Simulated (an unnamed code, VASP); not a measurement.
HgTe: VASP beside the unnamed code

INCAR

```
ALGO = Normal ; EDIFF = 1E-7
ENCUT = 520 ; GGA = PE
ISIF = 2 ; ISMEAR = -1
LASPH = T ; LCHARG = F
LREAL = F ; LWAVE = F
NBANDS = 16 ; NELM = 60
PREC = Accurate ; SIGMA = 0.02
```

Contents of KPOINTS:

```
k-points
0
Gamma
  6 6 6
```

The input POSCAR:

```
HgTe
1.0
   -0.1184096840      3.2694229414      3.2694229414
    3.2694229414     -0.1184096840      3.2694229414
    3.2694229414      3.2694229414     -0.1184096840
Hg Te
1 1
Direct
   -0.0034209566     -0.0034209566     -0.0034209566
    0.2534209566      0.2534209566      0.2534209566
```

Input for the unnamed code:

```yaml
crystal:
  lattice:
    - [-0.118409684, 3.2694229414, 3.2694229414]
    - [3.2694229414, -0.118409684, 3.2694229414]
    - [3.2694229414, 3.2694229414, -0.118409684]
  atoms:
    - { symbol: Hg, position: [-0.0034209566, -0.0034209566, -0.0034209566] }
    - { symbol: Te, position: [0.2534209566, 0.2534209566, 0.2534209566] }
kpoints:
  mp_grid: { grid: [6, 6, 6] }
  band_path:
    path:
      - [0.0, 0.0, 0.0]
      - [-0.5, -0.5, 0.0]
      - [-0.375, -0.375, 0.25]
      - [-0.375, 0.0, 0.375]
      - [0.0, 0.0, 0.5]
      - [-0.5, -0.25, 0.25]
    npoints: 1
hamiltonian:
  xc: pbe
scf:
  occupations: { method: fermi_dirac, width: 0.02 }
  n_extra_bands: 4
output:
  forces: true
  stress: true
  eigenvalues: true
```

Change from the starting cell: epitaxial_111 strain +3.0%.

Alike in both runs: task single point; functional PBE; k mesh 6 × 6 × 6; occupations fermi-dirac, width 0.02 eV; no spin polarisation.

```csv
,VASP,unnamed code
version,VASP 6.6.1,unnamed code
potentials or method,"VASP PAW PBE potentials, release 64 (Hg, Te)","plane waves, PAW"
plane-wave cutoff (eV),520,420
valence electrons in the cell,18,36
```

VASP gave:

```
pressure (GPa)                                                : 0.0
traceless stress, the component that is largest in VASP (GPa) : 0.66
rms of the force components (eV/Å)                            : 0.007
```

Question: Estimate the unnamed code's values.

Answer: Pressure (GPa): 0.0; traceless stress, the component that is largest in VASP (GPa): 0.65; rms of the force components (eV/Å): 0.006.

Atom by atom the forces differ by 0.001 eV/Å (rms over components). With one functional, cell and mesh, what is left measures potentials, basis and numerics. VASP's potentials hold 18 valence electrons a cell and the unnamed code's 36, so a difference there can come from the potentials and not from the codes.

Spin-orbit coupling is off throughout.
